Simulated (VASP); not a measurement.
PC:

```xyz
2
Lattice="0.0000 2.5264 2.5264 2.5264 0.0000 2.5264 2.5264 2.5264 0.0000" Properties=species:S:1:pos:R:3 pbc="T T T"
P     0.0000    0.0000    0.0000
C     2.5264    2.5264    2.5264
```

The cell was generated, and may not be a known phase.

- Program: VASP 6.6.1
- Task: relaxation of cell and atoms
- Functional: PBE
- Potentials or basis: VASP PAW PBE potentials, release 64 (P, C)
- Cutoff: 600 eV
- k mesh: 6 × 6 × 6
- Occupations: gaussian, width 0.1 eV
- Spin: no spin polarisation

At the start: pressure -32.2 GPa; volume 16.13 Å³/atom.

Problem. Where does the relaxation end?

Solution. Over 3 steps the energy falls by 1263.1 meV/atom and the volume is 8.97 Å³/atom (-44.4 %); space group Fm-3m (No. 225, to 0.1 Å) before and after.

Step by step:
```
step  energy change (eV)  largest force (eV/Å)  pressure (GPa)  volume (Å³)
   1              0.0000                0.0000          -32.18        32.25
   2             -2.4593                0.0000          -14.25        19.37
   3             -2.5261                0.0000            0.40        17.94
```

Final structure:
```
P C
1.0
     0.00000    2.07767    2.07767
     2.07767    0.00000    2.07767
     2.07767    2.07767    0.00000
P C
1 1
Direct
  0.00000 0.00000 0.00000
  0.50000 0.50000 0.50000
```

Caveat: the volume moved by over 15 % at a fixed basis, so the end points are rough; an odd number of electrons without spin polarisation forces a metal; a magnetic or distorted state may lie lower.

Time and hardware: the PBE cell relaxation behind this (2 atoms in its input) took 13 s of wall time on one MPI rank of Intel Xeon 8481C. Launch command: `mpirun -np 1 vasp_std > vasp.out`. The host was shared with other jobs, which can slow a run.
